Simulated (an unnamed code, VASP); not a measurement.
**K2YMoO6: VASP beside the unnamed code**

```
CELL_PARAMETERS angstrom
0.00000 4.22536 4.22536
4.22536 0.00000 4.22536
4.22536 4.22536 0.00000
ATOMIC_POSITIONS crystal
K 0.25000 0.25000 0.25000
K 0.75000 0.75000 0.75000
Y 0.00000 0.00000 0.00000
Mo 0.50000 0.50000 0.50000
O 0.72814 0.27186 0.27186
O 0.27186 0.72814 0.27186
O 0.27186 0.72814 0.72814
O 0.72814 0.27186 0.72814
O 0.27186 0.27186 0.72814
O 0.72814 0.72814 0.27186
```

Alike in both runs: task single point; functional PBE; k mesh 7 × 7 × 7; occupations fermi-dirac, width 0.0133 eV; no spin polarisation.

```csv
,VASP,unnamed code
version,VASP 6.6.1,unnamed code
potentials or method,"VASP PAW PBE potentials, release 64 (K_sv, Y_sv, Mo_sv, O), cutoff 600 eV",PAW plane waves
valence electrons in the cell,79,79
```

|  | VASP | unnamed code | unnamed code less VASP |
| --- | --- | --- | --- |
| pressure (GPa) | -2.2 | -2.2 | -0.01 |
| rms of the force components (eV/Å) | 0.161 | 0.139 | -0.0217 |

Atom by atom the forces differ by 0.022 eV/Å (rms over components).
